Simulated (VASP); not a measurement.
# Te2Mo in VASP: single point with r2SCAN+rVV10

Aim: the single point of Te2Mo with r2SCAN+rVV10.

Program: VASP 6.6.1. These are calculated values, not measurements. Logs are shortened: lines on timing, memory, paths and dates and some standing lists are left out, and cuts for length are marked.

## 1. The cell of the first run

The cell holds a slab with vacuum, 3 atoms: a = 3.451 Å, b = 3.451 Å, c = 21.820 Å, α = 90.00°, β = 90.00°, γ = 120.00°.

## 2. Single point, r2SCAN+rVV10

Input file POSCAR:

```
Te2Mo
1.0
    3.4506422843      0.0000000000      0.0000000000
   -1.7253211422      2.9883438775      0.0000000000
    0.0000000000      0.0000000000     21.8200000000
Te Mo
2 1
Direct
    0.6666666667      0.3333333333      0.3267101042
    0.6666666667      0.3333333333      0.4942573246
    0.3333333333      0.6666666667      0.4104417607
```

Input file INCAR.step1:

```
SYSTEM = Te2Mo
ALGO = Normal
DIPOL = 0.5 0.5 0.410
EDIFF = 1E-5
ENCUT = 440
GGA = PE
GGA_COMPAT = .FALSE.
IDIPOL = 3
ISMEAR = 0
LASPH = .TRUE.
LCHARG = .FALSE.
LDIPOL = .TRUE.
LREAL = .FALSE.
LWAVE = .TRUE.
NBANDS = 20
NELM = 120
NELMDL = -8
PREC = Accurate
SIGMA = 0.04
```

Input file INCAR.step2:

```
SYSTEM = Te2Mo
ALGO = Normal
BPARAM = 11.95
CPARAM = 0.0093
DIPOL = 0.5 0.5 0.410
EDIFF = 1E-6
ENCUT = 440
GGA_COMPAT = .FALSE.
IDIPOL = 3
ISIF = 2
ISMEAR = 0
ISTART = 1
IVDW_NL = 2
LASPH = .TRUE.
LCHARG = .FALSE.
LDIPOL = .TRUE.
LMIXTAU = .TRUE.
LREAL = .FALSE.
LUSE_VDW = .TRUE.
LWAVE = .FALSE.
METAGGA = R2SCAN
NBANDS = 20
NELM = 120
PREC = Accurate
SIGMA = 0.04
```

Input file KPOINTS:

```
k-points
0
G
  12 12 1
  0 0 0
```

Potentials or basis: VASP PAW PBE potentials, release 64 (Te, Mo_sv).

Command:

```console
cat potpaw_PBE.64/Te/POTCAR potpaw_PBE.64/Mo_sv/POTCAR > POTCAR
cp INCAR.step1 INCAR
mpirun -np 1 vasp_std > vasp.out
cp INCAR.step2 INCAR
mpirun -np 1 vasp_std > vasp.out
```

OUTCAR:

```text
SYSTEM = Te2Mo
   BPARAM = 11.95
   EDIFF = 1E-6
   ENCUT = 440
   ISIF = 2
   ISMEAR = 0
   ISTART = 1
   IVDW_NL = 2
   LASPH = .TRUE.
   LREAL = .FALSE.
   METAGGA = R2SCAN
   NELM = 120
   PREC = Accurate

 ion  position               nearest neighbor table
   1  0.667  0.333  0.327-   3 2.70   3 2.70   3 2.70   2 3.66
   2  0.667  0.333  0.494-   3 2.70   3 2.70   3 2.70   1 3.66
   3  0.333  0.667  0.410-   1 2.70   1 2.70   1 2.70   2 2.70   2 2.70   2 2.70

  LATTYP: Found a hexagonal cell.
 ALAT       =     3.4506422843
 C/A-ratio  =     6.3234604466

  Lattice vectors:

 A1 = (   3.4506422843,   0.0000000000,   0.0000000000)
 A2 = (  -1.7253211422,   2.9883438775,   0.0000000000)
 A3 = (   0.0000000000,   0.0000000000,  21.8200000000)

Analysis of symmetry for initial positions (statically):
=====================================================================
 Subroutine PRICEL returns:
 Original cell was already a primitive cell.

 Routine SETGRP: Setting up the symmetry group for a
 hexagonal supercell.

 Subroutine GETGRP returns: Found  6 space group operations
 (whereof  6 operations were pure point group operations)
 out of a pool of 24 trial point group operations.

The static configuration has the point symmetry C_3v.

Analysis of symmetry for dynamics (positions and initial velocities):
=====================================================================
 Subroutine PRICEL returns:
 Original cell was already a primitive cell.

 Routine SETGRP: Setting up the symmetry group for a
 hexagonal supercell.

 Subroutine GETGRP returns: Found  6 space group operations
 (whereof  6 operations were pure point group operations)
 out of a pool of 24 trial point group operations.

The dynamic configuration has the point symmetry C_3v.

 Subroutine INISYM returns: Found  6 space group operations
 (whereof  6 operations are pure point group operations),
 and found     1 'primitive' translations

----------------------------------------------------------------------------------------

                                     Primitive cell

  volume of cell :     225.0014

  direct lattice vectors                    reciprocal lattice vectors
     3.450642284  0.000000000  0.000000000     0.289801120  0.167316755  0.000000000
    -1.725321142  2.988343878  0.000000000     0.000000000  0.334633510  0.000000000
     0.000000000  0.000000000 21.820000000     0.000000000  0.000000000  0.045829514

  length of vectors
     3.450642284  3.450642284 21.820000000     0.334633510  0.334633510  0.045829514

  position of ions in fractional coordinates (direct lattice)
     0.666666667  0.333333333  0.326710104
     0.666666667  0.333333333  0.494257325
     0.333333333  0.666666667  0.410441761

  ion indices of the primitive-cell ions
   primitive index   ion index
                 1           1
                 2           2
                 3           3

----------------------------------------------------------------------------------------

 KPOINTS: k-points

Automatic generation of k-mesh.
 Grid dimensions read from file:
 generate k-points for:   12   12    1

 Generating k-lattice:

  Cartesian coordinates                     Fractional coordinates (reciprocal lattice)
     0.024150093  0.013943063  0.000000000     0.083333333 -0.000000000  0.000000000
     0.000000000  0.027886126  0.000000000     0.000000000  0.083333333  0.000000000
     0.000000000  0.000000000  0.045829514     0.000000000  0.000000000  1.000000000

  Length of vectors
     0.027886126  0.027886126  0.045829514

  Shift w.r.t. Gamma in fractional coordinates (k-lattice)
     0.000000000  0.000000000  0.000000000

 Subroutine IBZKPT returns following result:
 ===========================================

 Found     19 irreducible k-points:

 Following reciprocal coordinates:
            Coordinates               Weight
  0.000000  0.000000  0.000000      1.000000
  0.083333  0.000000  0.000000      6.000000
  0.166667  0.000000  0.000000      6.000000
  0.250000  0.000000  0.000000      6.000000
  0.333333 -0.000000  0.000000      6.000000
  0.416667 -0.000000  0.000000      6.000000
[... 11 lines left out ...]
  0.333333  0.250000  0.000000     12.000000
  0.333333  0.333333  0.000000      2.000000
   k-points           NKPTS =     19   k-points in BZ     NKDIM =     19   number of bands    NBANDS=     20
   number of dos      NEDOS =    301   number of ions     NIONS =      3
   total plane-waves  NPLWV =  86400
   dimension x,y,z NGX =    24 NGY =   24 NGZ =  150
   dimension x,y,z NGXF=    48 NGYF=   48 NGZF=  300
   ions per type =               2   1
   NGX,Y,Z   is equivalent  to a cutoff of  11.56, 11.56, 11.43 a.u.
   NGXF,Y,Z  is equivalent  to a cutoff of  23.13, 23.13, 22.86 a.u.
 SYSTEM =  Te2Mo
   PREC   = accura    normal or accurate (medium, high low for compatibility)
   ISTART =      1    job   : 0-new  1-cont  2-samecut
   ICHARG =      0    charge: 1-file 2-atom 10-const
   ISPIN  =      1    spin polarized calculation?
   LNONCOLLINEAR =      F non collinear calculations
   LSORBIT =      F    spin-orbit coupling
   LASPH  =      T    aspherical Exc in radial PAW
   ENCUT  =  440.0 eV  32.34 Ry    5.69 a.u.   5.90  5.90 37.32*2*pi/ulx,y,z
   NELM   =    120;   NELMIN=  2; NELMDL=  0     # of ELM steps
   EDIFF  = 0.1E-05   stopping-criterion for ELM
   LREAL  =      F    real-space projection
   EDIFFG = 0.1E-04   stopping-criterion for IOM
   NSW    =      0    number of steps for IOM
   IBRION =     -1    ionic relax: 0-MD 1-quasi-New 2-CG
   NFREE  =      0    steps in history (QN), initial steepest desc. (CG)
   ISIF   =      2    stress and relaxation
   ISYM   =      2    0-nonsym 1-usesym 2-fastsym
   POTIM  = 0.5000    time-step for ionic-motion
   TEBEG  =    0.0;   TEEND  =   0.0 temperature during run
   PSTRESS=    0.0 pullay stress
   NELECT =      26.0000    total number of electrons
   NUPDOWN=      -1.0000    fix difference up-down
   EMIN   =  10.00;   EMAX   =-10.00  energy-range for DOS
   EFERMI =   0.00;   METHOD = LEGACY
   ISMEAR =     0;   SIGMA  =   0.04  broadening in eV -4-tet -1-fermi 0-gaus
   EFERMI_NEDOS =   21; number of points for ismear=-14 and -15
   IALGO  =     38    algorithm
   IMIX   =      4    mixing-type and parameters
     AMIX     =   0.40;   BMIX     =  1.00
     AMIX_MAG =   1.60;   BMIX_MAG =  1.00
  volume/ion in A,a.u.               =      75.00       506.13
  Fermi-wavevector in a.u.,A,eV,Ry     =   0.797390  1.506849  8.651006  0.635831
  Thomas-Fermi vector in A             =   1.904098
   LORBIT       =      0    0 simple, 1 ext, 2 COOP (PROOUT), +10 PAW based schemes
   METAGGA = R2SCAN    functional components
   LHFCALC =     F    Hartree Fock is set to
   AEXX    =    0.0000 exact exchange contribution
   IVDW_NL    =     2    kernel type
   BPARAM     =11.9500
   IVDW    =     0    specifies the selected vdW correction
   LEPSILON=     F    determine dielectric tensor
   LRPA    =     F    only Hartree local field effects (RPA)
 non-spin polarized calculation
 Gauss-broadening in eV      SIGMA  =   0.04
  energy-cutoff  :      440.00
  volume of cell :      225.00
 maximum number of plane-waves:      4754
 NGX is ok and might be reduce to    24
   NGX = 11   NGY = 11   NGZ = 75

 number of electron      25.9999998 magnetization

 dipolmoment           0.000000      0.000000     -0.000135 electrons x Angstroem

 Free energy of the ion-electron system (eV)
  ---------------------------------------------------
  ext. energy  EPLUGINS =         0.00000000
  ---------------------------------------------------
  free energy    TOTEN  =       -76.95229404 eV

  energy without entropy =      -76.95229404  energy(sigma->0) =      -76.95229404

 E-fermi :  -0.4403     XC(G=0):  -4.0224

 val. band max:       -0.6791624467   @ k =   0.3333   0.3333   0.0000
 cond. band min:       0.6651151145   @ k =   0.2500   0.1667   0.0000
 fundamental gap:      1.3442775612
 Fermi energy:        -0.4403451712

 k-point     1 :       0.0000    0.0000    0.0000
  band No.  band energies     occupation
      1     -63.2399      2.00000
      2     -36.7313      2.00000
      3     -36.5379      2.00000
      4     -36.5379      2.00000
      5     -14.1472      2.00000
      6     -13.1544      2.00000
[... 12 lines left out ...]
     19       4.1782      0.00000
     20       4.7471      0.00000

 k-point     2 :       0.0833    0.0000    0.0000
  band No.  band energies     occupation
      1     -63.2389      2.00000
      2     -36.7286      2.00000
      3     -36.5498      2.00000
      4     -36.5407      2.00000
      5     -14.0357      2.00000
      6     -13.0752      2.00000
[... 12 lines left out ...]
     19       4.3028      0.00000
     20       4.8741      0.00000

 k-point     3 :       0.1667    0.0000    0.0000
  band No.  band energies     occupation
      1     -63.2362      2.00000
      2     -36.7214      2.00000
      3     -36.5820      2.00000
      4     -36.5482      2.00000
      5     -13.7101      2.00000
      6     -12.8444      2.00000
[... 12 lines left out ...]
     19       4.6668      0.00000
     20       5.2086      0.00000

 k-point     4 :       0.2500    0.0000    0.0000
  band No.  band energies     occupation
      1     -63.2326      2.00000
      2     -36.7114      2.00000
      3     -36.6258      2.00000
      4     -36.5583      2.00000
      5     -13.2015      2.00000
      6     -12.4862      2.00000
[... 12 lines left out ...]
     19       5.2373      0.00000
     20       5.7369      0.00000

 k-point     5 :       0.3333   -0.0000    0.0000
  band No.  band energies     occupation
      1     -63.2289      2.00000
      2     -36.7015      2.00000
      3     -36.6692      2.00000
      4     -36.5685      2.00000
      5     -12.5790      2.00000
      6     -12.0565      2.00000
[... 12 lines left out ...]
     19       5.6281      0.00000
     20       5.7928      0.00000

 k-point     6 :       0.4167   -0.0000    0.0000
  band No.  band energies     occupation
      1     -63.2263      2.00000
      2     -36.7007      2.00000
      3     -36.6942      2.00000
      4     -36.5760      2.00000
      5     -11.9941      2.00000
      6     -11.6704      2.00000
[... 12 lines left out ...]
     19       5.6997      0.00000
     20       6.1364      0.00000

 k-point     7 :       0.5000    0.0000    0.0000
  band No.  band energies     occupation
      1     -63.2253      2.00000
      2     -36.7122      2.00000
      3     -36.6915      2.00000
      4     -36.5787      2.00000
      5     -11.7315      2.00000
      6     -11.5061      2.00000
[... 12 lines left out ...]
     19       5.7057      0.00000
     20       6.4601      0.00000
[... 162 lines left out ...]
 k-point    15 :       0.3333    0.1667    0.0000
  band No.  band energies     occupation
      1     -63.2253      2.00000
      2     -36.6915      2.00000
      3     -36.6903      2.00000
      4     -36.6010      2.00000
      5     -11.8000      2.00000
      6     -11.5269      2.00000
[... 12 lines left out ...]
     19       6.5910      0.00000
     20       6.6481      0.00000

 k-point    16 :       0.4167    0.1667    0.0000
  band No.  band energies     occupation
      1     -63.2244      2.00000
      2     -36.6980      2.00000
      3     -36.6892      2.00000
      4     -36.6057      2.00000
      5     -11.5672      2.00000
      6     -11.3775      2.00000
[... 12 lines left out ...]
     19       6.6225      0.00000
     20       6.8502      0.00000

 k-point    17 :       0.2500    0.2500    0.0000
  band No.  band energies     occupation
      1     -63.2253      2.00000
      2     -36.6916      2.00000
      3     -36.6801      2.00000
      4     -36.6114      2.00000
      5     -11.8217      2.00000
      6     -11.5338      2.00000
[... 12 lines left out ...]
     19       6.1571      0.00000
     20       6.7114      0.00000

 k-point    18 :       0.3333    0.2500    0.0000
  band No.  band energies     occupation
      1     -63.2239      2.00000
      2     -36.6879      2.00000
      3     -36.6823      2.00000
      4     -36.6287      2.00000
      5     -11.4725      2.00000
      6     -11.3003      2.00000
[... 12 lines left out ...]
     19       5.7095      0.00000
     20       6.8650      0.00000

 k-point    19 :       0.3333    0.3333    0.0000
  band No.  band energies     occupation
      1     -63.2235      2.00000
      2     -36.6866      2.00000
      3     -36.6696      2.00000
      4     -36.6486      2.00000
      5     -11.3465      2.00000
      6     -11.2115      2.00000
[... 12 lines left out ...]
     19       4.8257      0.00000
     20       7.0647      0.00000

------------------------ aborting loop because EDIFF is reached ----------------------------------------

 vacuum level on the upper side and lower side of the slab       (xc-potential included)        -0.068        -0.067

  FORCE on cell =-STRESS in cart. coord.  units (eV):
  Direction    XX          YY          ZZ          XY          YZ          ZX
  --------------------------------------------------------------------------------------
  -------------------------------------------------------------------------------------
  Total        2.1294111      2.1294111      0.1509585     -0.0000000      0.0000000      0.0000000
  in kB       15.1629898     15.1629898      1.0749364     -0.0000000      0.0000000      0.0000000
  external PRESSURE =      10.4669720 kB  Pullay stress =       0.0000000 kB

 VOLUME and BASIS-vectors are now :
 -----------------------------------------------------------------------------
  energy-cutoff  :      440.00
  volume of cell :      225.00
      direct lattice vectors                 reciprocal lattice vectors
     3.450642284  0.000000000  0.000000000     0.289801120  0.167316755  0.000000000
    -1.725321142  2.988343878  0.000000000     0.000000000  0.334633510  0.000000000
     0.000000000  0.000000000 21.820000000     0.000000000  0.000000000  0.045829514

 POSITION                                       TOTAL-FORCE (eV/Angst)
 -----------------------------------------------------------------------------------
      1.72532      0.99611      7.12881         0.000000      0.000000     -0.065704
      1.72532      0.99611     10.78469         0.000000     -0.000000      0.044330
     -0.00000      1.99223      8.95584        -0.000000      0.000000      0.021374
 -----------------------------------------------------------------------------------
    total drift:                                0.000000     -0.000000      0.000622

  FREE ENERGIE OF THE ION-ELECTRON SYSTEM (eV)
  ---------------------------------------------------
  free  energy   TOTEN  =       -76.9522940366 eV

  energy  without entropy=      -76.9522940366  energy(sigma->0) =      -76.95229404

 vacuum level on the upper side and lower side of the slab         4.231         4.234
```

Wall time 6.7 min (1 thread of AMD EPYC 7R13 (Zen 3), shared host); peak memory 0.62 GiB.

Results:

- Free energy: -76.9523 eV
- Largest force: 0.066 eV/Å
- Band gap on the k mesh: 1.34 eV (least direct gap 1.41 eV)

Forces in eV/Å, atoms in the order of the input:
```
Te   0.000  0.000 -0.066
Te   0.000  0.000  0.044
Mo   0.000  0.000  0.021
```

Caveat: the PAW data sets were made with another functional, which shifts forces and pressure a little; spin-orbit coupling is left out, which moves the levels of the heavy elements.
